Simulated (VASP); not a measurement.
Crystal: ZnF2.

```xyz
3
Lattice="-0.0204 2.4722 2.4722 2.4722 -0.0204 2.4722 2.4722 2.4722 -0.0204" Properties=species:S:1:pos:R:3 pbc="T T T"
Zn    0.0000    0.0000    0.0000
F     1.2310    1.2310    1.2310
F     3.6930    3.6930    3.6930
```

This cell differs from its parent crystal: strain along [111] -1.2%.

Base run:

* Program: VASP 6.6.1
* Functional: r2SCAN
* Potentials or basis: VASP PAW PBE potentials, release 64 (Zn, F)
* Cutoff: 660 eV
* k mesh: 8 × 8 × 8
* Occupations: gaussian, width 0.01 eV
* Spin: no spin polarisation

Its results: band gap on the k mesh 4.32 eV (least direct gap 4.95 eV); pressure 2.0 GPa; largest force 0.011 eV/Å.

Problem. The run is repeated on the same cell with these changes: functional from r2SCAN to PBE; cutoff from 660 eV to 600 eV; occupations from gaussian, width 0.01 eV to fermi-dirac, width 0.02 eV. What comes out?

Solution. Band gap on the k mesh 3.57 eV (least direct gap 4.20 eV); pressure 9.4 GPa; largest force 0.018 eV/Å.

Caveats: the structure was generated, so it needn't be the stable form of ZnF2; the PAW data sets were made with another functional, which shifts forces and pressure a little (at least some runs); the cell stands under pressure (at least some runs).

A k mesh can miss the band edges.

Wall-clock times with 3 atoms in the input: PBE single point, 22 s; r2SCAN single point, 90 s. They ran on one MPI rank of AMD EPYC 9R45 (Zen 5). Launch command: `mpirun -np 1 vasp_std > vasp.out`. The times give a sense of scale, and aren't a controlled comparison. The hosts were shared with other jobs.
